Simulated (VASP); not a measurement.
Write the native input for VASP 6.6.1 that does the following.

| Item | Value |
| --- | --- |
| Task | single point |
| Functional | LDA |
| Potentials or basis | VASP PAW LDA potentials, release 64 (In_d, Ga_d, P) |
| Cutoff | 500 eV |
| k mesh | 8 × 8 × 4 |
| Occupations | gaussian, width 0.02 eV |
| Spin | no spin polarisation |
| Dipole correction | no |
| Further INCAR settings | ALGO = Normal; EDIFF = 1e-06; NBANDS = 46 |

The structure of InGaP2 lies in POSCAR:

```
InGaP2
1.0
    0.0000000000      2.7959749383     -2.7959749382
   -2.8070288657     -5.5929675278     -2.7969925896
   -5.6346343119      2.8034841714      2.8034841714
In Ga P
2 2 4
Direct
    0.7522573515      0.5045147030      0.2551343993
   -0.0027003979     -0.0054007958     -0.0067610557
    0.2479169759      0.4958339518      0.7439745748
    0.5027448842      0.0054897683      0.5056220102
    0.3218882673      0.6437765345      0.4576567628
    0.5583970915      0.1167941831      0.2020778838
    0.8028746997      0.6057493993      0.9188901013
    0.0666211279      0.1332422558      0.6734053236
```

The input as run:

INCAR

```
SYSTEM = InGaP2
PREC = Accurate
ENCUT = 500
EDIFF = 1E-6
ISMEAR = 0
SIGMA = 0.02
LREAL = .FALSE.
LASPH = .TRUE.
NELM = 120
ALGO = Normal
ISIF = 2
LWAVE = .FALSE.
LCHARG = .TRUE.
LELF = .TRUE.
LVHAR = .TRUE.
NBANDS = 46
GGA_COMPAT = .FALSE.
```

KPOINTS

```
regular mesh
0
G
  8 8 4
  0 0 0
```

Potentials or basis: VASP PAW LDA potentials, release 64 (In_d, Ga_d, P).

Launch:

```bash
$ cat potpaw_LDA.64/In_d/POTCAR potpaw_LDA.64/Ga_d/POTCAR potpaw_LDA.64/P/POTCAR > POTCAR
$ mpirun -np 1 vasp_std > vasp.out
```

Results of the run:

| Property | Result |
| --- | --- |
| Pressure | 0.1 GPa |
| Band gap on the k mesh | 1.05 eV |

Caveat: spin-orbit coupling is left out, which moves the levels of the heavy elements.

It took 20 min on 1 thread of Intel Xeon 8259CL (shared host), peak memory 0.57 GiB.
